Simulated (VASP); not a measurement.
CsI, 4 atoms in the cell. The structure is hexagonal, space group P6_3/mmc (No. 194). The conventional cell has a = 5.364 Å, b = 5.364 Å, c = 9.455 Å, α = 90.00°, β = 90.00°, γ = 120.00°. Cs (site symmetry -3m) has 6 I at 3.90 Å and 2 Cs at 4.73 Å within 5.1 Å. I (site symmetry -6m2) has 6 Cs at 3.90 Å within 5.1 Å. 

* Program: VASP 6.6.1
* Task: single point
* Functional: LDA
* Potentials or basis: VASP PAW LDA potentials, release 64 (Cs_sv, I)
* Cutoff: 500 eV
* k mesh: 6 × 6 × 4
* Occupations: gaussian, width 0.01 eV
* Spin: no spin polarisation
* Dipole correction: no
* Further INCAR settings: ALGO = Normal; EDIFF = 1e-06; NBANDS = 24

Potentials or basis: VASP PAW LDA potentials, release 64 (Cs_sv, I).

Launch:

```bash
$ cat potpaw_LDA.64/Cs_sv/POTCAR potpaw_LDA.64/I/POTCAR > POTCAR
$ mpirun -np 1 vasp_std > vasp.out
```

Hardware: 1 thread of AMD EPYC 9R45 96-Core Processor (Zen 5), with other jobs on the host.

Q: Estimate the wall time of this run.

A: It took 59 s on 1 thread of AMD EPYC 9R45 96-Core Processor (Zen 5) (shared host), peak memory 0.27 GiB. Counts: scf iterations 13, k points 21.
